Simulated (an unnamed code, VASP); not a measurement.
## One calculation of NaB4, two programs

```
Na B
1.0
    -1.79884    3.04598    4.08035
     1.79884   -3.04598    4.08035
     1.79884    3.04598   -4.08035
Na B
2 8
Direct
  0.00000 0.00000 0.00000
  0.00000 0.50000 0.50000
  0.50000 0.75922 0.25922
  0.50000 0.24078 0.74078
  0.50000 0.00000 0.00000
  0.50000 0.50000 0.50000
  0.00000 0.00000 0.50000
  0.00000 0.50000 0.00000
  0.31314 0.31314 0.00000
  0.68686 0.68686 0.00000
```

Alike in both runs: functional PBE; k mesh 4 × 4 × 4; occupations gaussian, width 0.2 eV; no spin polarisation.

The unnamed code relaxed the structure, and its values are those at the end. VASP's run is a single point on that final structure, the one shown.

```csv
,VASP,unnamed code
version,VASP 6.6.1,unnamed code
potentials or method,"VASP PAW PBE potentials, release 64 (Na_pv, B)","scalar-relativistic, plane waves, PAW"
plane-wave cutoff (eV),500,420
valence electrons in the cell,38,42
```

VASP gave:

```
gap on the k mesh at the Fermi level (eV) : none
pressure (GPa)                            : 0.7
rms of the force components (eV/Å)        : 0.009
```

Task: What did the unnamed code give for the same quantities?

Result: gap on the k mesh at the Fermi level (eV): none; pressure (GPa): 0.1; rms of the force components (eV/Å): 0.008.

A gap of «none» marks a metal or a gap that the smearing closes. VASP's potentials hold 38 valence electrons a cell and the unnamed code's 42, so a difference there can come from the potentials and not from the codes.

The k mesh is coarse, so the values compare programs but aren't converged.

Time and hardware:

- unnamed code: 69 s of wall time on 1 thread of an Arm Neoverse V1, started by `dft run input.yaml --threads 1 --pin off --max-ram 2560MiB --backend cpu --events-out ev --progress --plain --runs-dir out`.

Each run was timed once on a host shared with other jobs, which can slow it. The unnamed code's time covers its whole relaxation, of 16 steps. The unnamed code was a development build. These times show the scale of the cost.
